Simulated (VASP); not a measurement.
# CdTe in VASP: single point with LDA

Aim: the single point of CdTe with LDA.

Everything below comes from runs of VASP 6.6.1. Logs are shortened: lines on timing, memory, paths and dates and some standing lists are left out, and cuts for length are marked.

## 1. The cell of the first run

The cell holds a repeated cell, 18 atoms: a = 4.532 Å, b = 4.532 Å, c = 33.304 Å, α = 90.00°, β = 90.00°, γ = 120.00°.

## 2. Single point, LDA

The input, INCAR:

```
SYSTEM = CdTe
PREC     = Accurate       ! precision mode
ENCUT    = 400            ! plane-wave cutoff, eV
EDIFF    = 1E-6           ! SCF threshold, eV
ISMEAR   = 0              ! smearing method
SIGMA    = 0.03           ! smearing width, eV
LREAL    = .False.        ! projectors in reciprocal space
LASPH    = .True.         ! aspherical terms in the spheres
NELM     = 120            ! most SCF steps
ALGO     = Normal         ! electronic algorithm
ISIF     = 2              ! what is computed and relaxed
LWAVE    = .False.        ! write WAVECAR
LCHARG   = .False.        ! write CHGCAR
NBANDS   = 96             ! bands
GGA_COMPAT= .False.
```

The input, KPOINTS:

```
Automatic mesh
0
Gamma
  9 9 1
  0 0 0
```

The input, POSCAR:

```
CdTe
1.0
    4.5320361760     -0.0000000285      0.0000000000
   -2.2660180634      3.9248584735      0.0000000000
    0.0000000000      0.0000000000     33.3035247392
Cd Te
9 9
Direct
    0.0000000000      0.0000000000      0.0000000460
    0.3333333333      0.6666666667      0.1111111572
    0.6666666667      0.3333333333      0.2222222683
    0.0000000000      0.0000000000      0.3333333794
    0.3333333333      0.6666666667      0.4444444905
    0.6666666667      0.3333333333      0.5555556016
    0.0000000000      0.0000000000      0.6666667127
    0.3333333333      0.6666666667      0.7777778238
    0.6666666667      0.3333333333      0.8888889349
    0.0000000000      0.0000000000      0.0833333950
    0.3333333333      0.6666666667      0.1944445061
    0.6666666667      0.3333333333      0.3055556172
    0.0000000000      0.0000000000      0.4166667283
    0.3333333333      0.6666666667      0.5277778395
    0.6666666667      0.3333333333      0.6388889506
    0.0000000000      0.0000000000      0.7500000617
    0.3333333333      0.6666666667      0.8611111728
    0.6666666667      0.3333333333      0.9722222839
```

Potentials or basis: VASP PAW LDA potentials, release 64 (Cd, Te).

Run with:

```sh
> cat potpaw_LDA.64/Cd/POTCAR potpaw_LDA.64/Te/POTCAR > POTCAR
> mpirun -np 1 vasp_std > vasp.out
```

OUTCAR:

```text
SYSTEM = CdTe
   PREC = Accurate
   ENCUT = 400
   EDIFF = 1E-6
   ISMEAR = 0
   LREAL = .False.
   LASPH = .True.
   NELM = 120
   ISIF = 2

 ion  position               nearest neighbor table
   1  0.000  0.000  0.000-  18 2.78  18 2.78  18 2.78  10 2.78
   2  0.333  0.667  0.111-  10 2.78  10 2.78  10 2.78  11 2.78
   3  0.667  0.333  0.222-  11 2.78  11 2.78  11 2.78  12 2.78
   4  0.000  0.000  0.333-  12 2.78  12 2.78  12 2.78  13 2.78
   5  0.333  0.667  0.444-  13 2.78  13 2.78  13 2.78  14 2.78
   6  0.667  0.333  0.556-  14 2.78  14 2.78  14 2.78  15 2.78
[... 10 lines left out ...]
  17  0.333  0.667  0.861-   9 2.78   9 2.78   9 2.78   8 2.78
  18  0.667  0.333  0.972-   1 2.78   1 2.78   1 2.78   9 2.78

  LATTYP: Found a hexagonal cell.
 ALAT       =     4.5320361760
 C/A-ratio  =     7.3484684248

  Lattice vectors:

 A1 = (   4.5320361760,  -0.0000000285,   0.0000000000)
 A2 = (  -2.2660180634,   3.9248584735,   0.0000000000)
 A3 = (   0.0000000000,   0.0000000000,  33.3035247392)

Analysis of symmetry for initial positions (statically):
=====================================================================
 Subroutine PRICEL returns following result:

  LATTYP: Found a face centered cubic cell.
 ALAT       =     6.4092665612

  Lattice vectors:

 A1 = (   2.2660180796,  -1.3082861672,   3.7003916406)
 A2 = (   0.0000000162,   2.6165723063,   3.7003916406)
 A3 = (  -2.2660180957,  -1.3082861391,   3.7003916340)

   9 primitive cells build up your supercell.

 Routine SETGRP: Setting up the symmetry group for a
 hexagonal supercell.

 Subroutine GETGRP returns: Found  6 space group operations
 (whereof  6 operations were pure point group operations)
 out of a pool of 24 trial point group operations.

The static configuration has the point symmetry C_3v.

Analysis of symmetry for dynamics (positions and initial velocities):
=====================================================================
 Subroutine PRICEL returns following result:

  LATTYP: Found a face centered cubic cell.
 ALAT       =     6.4092665612

  Lattice vectors:

 A1 = (   2.2660180796,  -1.3082861672,   3.7003916406)
 A2 = (   0.0000000162,   2.6165723063,   3.7003916406)
 A3 = (  -2.2660180957,  -1.3082861391,   3.7003916340)

   9 primitive cells build up your supercell.

 Routine SETGRP: Setting up the symmetry group for a
 hexagonal supercell.

 Subroutine GETGRP returns: Found  6 space group operations
 (whereof  6 operations were pure point group operations)
 out of a pool of 24 trial point group operations.

The dynamic configuration has the point symmetry C_3v.

 Subroutine INISYM returns: Found  6 space group operations
 (whereof  6 operations are pure point group operations),
 and found     9 'primitive' translations

----------------------------------------------------------------------------------------

                                     Primitive cell

  volume of cell :      65.8211

  direct lattice vectors                    reciprocal lattice vectors
     2.266018080 -1.308286167  3.700391641     0.220651371 -0.127393130  0.090080555
     0.000000016  2.616572306  3.700391641     0.000000001  0.254786258  0.090080555
    -2.266018096 -1.308286139  3.700391634    -0.220651373 -0.127393128  0.090080555

  length of vectors
     4.532035848  4.532035848  4.532035842     0.270241639  0.270241639  0.270241640

  position of ions in fractional coordinates (direct lattice)
     0.000000138  0.000000138  0.000000138
     0.250000185  0.250000185  0.250000185

  ion indices of the primitive-cell ions
   primitive index   ion index
                 1           1
                 2          10

----------------------------------------------------------------------------------------

 KPOINTS: Automatic mesh

Automatic generation of k-mesh.
 Grid dimensions read from file:
 generate k-points for:    9    9    1

 Generating k-lattice:

  Cartesian coordinates                     Fractional coordinates (reciprocal lattice)
     0.024516819  0.014154792  0.000000000     0.111111111  0.000000000  0.000000000
     0.000000000  0.028309584  0.000000000     0.000000000  0.111111111  0.000000000
     0.000000000  0.000000000  0.030026852     0.000000000  0.000000000  1.000000000

  Length of vectors
     0.028309584  0.028309584  0.030026852

  Shift w.r.t. Gamma in fractional coordinates (k-lattice)
     0.000000000  0.000000000  0.000000000

 Subroutine IBZKPT returns following result:
 ===========================================

 Found     12 irreducible k-points:

 Following reciprocal coordinates:
            Coordinates               Weight
  0.000000  0.000000  0.000000      1.000000
  0.111111  0.000000  0.000000      6.000000
  0.222222 -0.000000  0.000000      6.000000
  0.333333 -0.000000  0.000000      6.000000
  0.444444 -0.000000  0.000000      6.000000
  0.111111  0.111111  0.000000      6.000000
  0.222222  0.111111  0.000000     12.000000
  0.333333  0.111111  0.000000     12.000000
  0.444444  0.111111  0.000000      6.000000
  0.222222  0.222222  0.000000      6.000000
  0.333333  0.222222  0.000000     12.000000
  0.333333  0.333333  0.000000      2.000000
   k-points           NKPTS =     12   k-points in BZ     NKDIM =     12   number of bands    NBANDS=     96
   number of dos      NEDOS =    301   number of ions     NIONS =     18
   total plane-waves  NPLWV = 201600
   dimension x,y,z NGX =    30 NGY =   30 NGZ =  224
   dimension x,y,z NGXF=    60 NGYF=   60 NGZF=  448
   ions per type =               9   9
   NGX,Y,Z   is equivalent  to a cutoff of  11.00, 11.00, 11.18 a.u.
   NGXF,Y,Z  is equivalent  to a cutoff of  22.01, 22.01, 22.36 a.u.
 SYSTEM =  CdTe
   PREC   = accura    normal or accurate (medium, high low for compatibility)
   ISTART =      0    job   : 0-new  1-cont  2-samecut
   ICHARG =      2    charge: 1-file 2-atom 10-const
   ISPIN  =      1    spin polarized calculation?
   LNONCOLLINEAR =      F non collinear calculations
   LSORBIT =      F    spin-orbit coupling
   LASPH  =      T    aspherical Exc in radial PAW
   ENCUT  =  400.0 eV  29.40 Ry    5.42 a.u.   7.39  7.39 54.31*2*pi/ulx,y,z
   NELM   =    120;   NELMIN=  2; NELMDL= -5     # of ELM steps
   EDIFF  = 0.1E-05   stopping-criterion for ELM
   LREAL  =      F    real-space projection
   EDIFFG = 0.1E-04   stopping-criterion for IOM
   NSW    =      0    number of steps for IOM
   IBRION =     -1    ionic relax: 0-MD 1-quasi-New 2-CG
   NFREE  =      0    steps in history (QN), initial steepest desc. (CG)
   ISIF   =      2    stress and relaxation
   ISYM   =      2    0-nonsym 1-usesym 2-fastsym
   POTIM  = 0.5000    time-step for ionic-motion
   TEBEG  =    0.0;   TEEND  =   0.0 temperature during run
   PSTRESS=    0.0 pullay stress
   NELECT =     162.0000    total number of electrons
   NUPDOWN=      -1.0000    fix difference up-down
   EMIN   =  10.00;   EMAX   =-10.00  energy-range for DOS
   EFERMI =   0.00;   METHOD = LEGACY
   ISMEAR =     0;   SIGMA  =   0.03  broadening in eV -4-tet -1-fermi 0-gaus
   EFERMI_NEDOS =   21; number of points for ismear=-14 and -15
   IALGO  =     38    algorithm
   IMIX   =      4    mixing-type and parameters
     AMIX     =   0.40;   BMIX     =  1.00
     AMIX_MAG =   1.60;   BMIX_MAG =  1.00
  volume/ion in A,a.u.               =      32.91       222.09
  Fermi-wavevector in a.u.,A,eV,Ry     =   1.062618  2.008058 15.363124  1.129158
  Thomas-Fermi vector in A             =   2.198075
   LORBIT       =      0    0 simple, 1 ext, 2 COOP (PROOUT), +10 PAW based schemes
   GGA     = CA    functional components
   LHFCALC =     F    Hartree Fock is set to
   AEXX    =    0.0000 exact exchange contribution
   IVDW    =     0    specifies the selected vdW correction
   LEPSILON=     F    determine dielectric tensor
   LRPA    =     F    only Hartree local field effects (RPA)
 non-spin polarized calculation
 Gauss-broadening in eV      SIGMA  =   0.03
  energy-cutoff  :      400.00
  volume of cell :      592.39
 maximum number of plane-waves:     10833
 NGX is ok and might be reduce to    30
   NGX = 15   NGY = 15   NGZ =109

 number of electron     162.0000078 magnetization

 Free energy of the ion-electron system (eV)
  ---------------------------------------------------
  ext. energy  EPLUGINS =         0.00000000
  ---------------------------------------------------
  free energy    TOTEN  =       -54.44993799 eV

  energy without entropy =      -54.44993799  energy(sigma->0) =      -54.44993799

 E-fermi :   2.6121     XC(G=0):  -9.0916

 val. band max:        2.4693060682   @ k =   0.0000   0.0000   0.0000
 cond. band min:       3.1227374805   @ k =   0.0000   0.0000   0.0000
 fundamental gap:      0.6534314123
 Fermi energy:         2.6120972629

 k-point     1 :       0.0000    0.0000    0.0000
  band No.  band energies     occupation
      1      -8.9688      2.00000
      2      -8.9178      2.00000
      3      -8.9178      2.00000
      4      -8.7877      2.00000
      5      -8.7877      2.00000
      6      -8.6396      2.00000
[... 85 lines left out ...]
     92       6.9083      0.00000
     93       6.9466      0.00000

 k-point     2 :       0.1111    0.0000    0.0000
  band No.  band energies     occupation
      1      -8.9232      2.00000
      2      -8.8753      2.00000
      3      -8.8743      2.00000
      4      -8.7526      2.00000
      5      -8.7510      2.00000
      6      -8.6133      2.00000
[... 949 lines left out ...]
     92       6.6695      0.00000
     93       6.6823      0.00000

 k-point    12 :       0.3333    0.3333    0.0000
  band No.  band energies     occupation
      1      -8.4328      2.00000
      2      -8.4328      2.00000
      3      -8.4328      2.00000
      4      -8.4327      2.00000
      5      -8.4327      2.00000
      6      -8.4327      2.00000
[... 85 lines left out ...]
     92       7.2147      0.00000
     93       7.2147      0.00000
 [bands above 93 left out]

------------------------ aborting loop because EDIFF is reached ----------------------------------------

  FORCE on cell =-STRESS in cart. coord.  units (eV):
  Direction    XX          YY          ZZ          XY          YZ          ZX
  --------------------------------------------------------------------------------------
  -------------------------------------------------------------------------------------
  Total       -0.2174557     -0.2174557     -0.2421023      0.0000000      0.0000000      0.0000000
  in kB       -0.5881305     -0.5881305     -0.6547899      0.0000000      0.0000000      0.0000000
  external PRESSURE =      -0.6103503 kB  Pullay stress =       0.0000000 kB

 VOLUME and BASIS-vectors are now :
 -----------------------------------------------------------------------------
  energy-cutoff  :      400.00
  volume of cell :      592.39
      direct lattice vectors                 reciprocal lattice vectors
     4.532036176 -0.000000029  0.000000000     0.220651373  0.127393128  0.000000000
    -2.266018063  3.924858474  0.000000000     0.000000002  0.254786258  0.000000000
     0.000000000  0.000000000 33.303524739     0.000000000  0.000000000  0.030026852

 POSITION                                       TOTAL-FORCE (eV/Angst)
 -----------------------------------------------------------------------------------
      0.00000      0.00000      0.00000        -0.000000     -0.000000      0.000283
      0.00000      2.61657      3.70039        -0.000000     -0.000000      0.000283
      2.26602      1.30829      7.40078        -0.000000     -0.000000      0.000283
      0.00000      0.00000     11.10118        -0.000000     -0.000000      0.000283
      0.00000      2.61657     14.80157        -0.000000     -0.000000      0.000283
      2.26602      1.30829     18.50196        -0.000000     -0.000000      0.000283
[... 10 lines left out ...]
      0.00000      2.61657     28.67804         0.000000     -0.000000     -0.000283
      2.26602      1.30829     32.37843         0.000000     -0.000000     -0.000283
 -----------------------------------------------------------------------------------
    total drift:                               -0.000003      0.000004      0.000013

  FREE ENERGIE OF THE ION-ELECTRON SYSTEM (eV)
  ---------------------------------------------------
  free  energy   TOTEN  =       -54.4499379931 eV

  energy  without entropy=      -54.4499379931  energy(sigma->0) =      -54.44993799
```

Wall time 20 min (1 thread of Intel Xeon 8259CL, shared host); peak memory 0.55 GiB.

What came out:

```
Free energy            : -54.4499 eV
Pressure               : -0.1 GPa
Band gap on the k mesh : 0.65 eV
```

Caveat: semilocal functionals underestimate gaps, and a narrow one can read as zero; spin-orbit coupling is left out, which moves the levels of the heavy elements.
